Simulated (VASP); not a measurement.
PtSeS, a slab with vacuum:

```xyz
3
Lattice="3.6196 0.0000 0.0000 -1.8098 3.1346 0.0000 0.0000 0.0000 29.8735" Properties=species:S:1:pos:R:3 pbc="T T T"
Pt    0.0000    0.0000    9.0416
S     0.0000    2.0898   10.2601
Se    1.8098    1.0449    7.6983
```

Base run:

```yaml
Program: VASP 6.6.1
Functional: PBE
Potentials_or_basis: VASP PAW PBE potentials, release 64 (Pt, S, Se)
Cutoff: 400 eV
k_mesh: 6 × 6 × 1
Occupations: gaussian, width 0.01 eV
Spin: no spin polarisation
```

Its results: band gap on the k mesh 1.73 eV (least direct gap 1.85 eV); largest force 0.189 eV/Å.

The run is repeated on the same cell with these changes: functional from PBE to LDA; potentials or basis from VASP PAW PBE potentials, release 64 (Pt, S, Se) to VASP PAW LDA potentials, release 64 (Pt, S, Se). What comes out?

Band gap on the k mesh 1.66 eV (least direct gap 1.78 eV); largest force 0.562 eV/Å.

Caveats: spin-orbit coupling is left out, which moves the levels of the heavy elements.

A k mesh can miss the band edges.

Wall times with 3 atoms in the input: PBE single point, 45 s; LDA single point, 2 min. They ran on one MPI rank of Intel Xeon 8481C. Launch command: `mpirun -np 1 vasp_std > vasp.out`. Each time covers all that its run computed. The hosts were shared with other jobs.
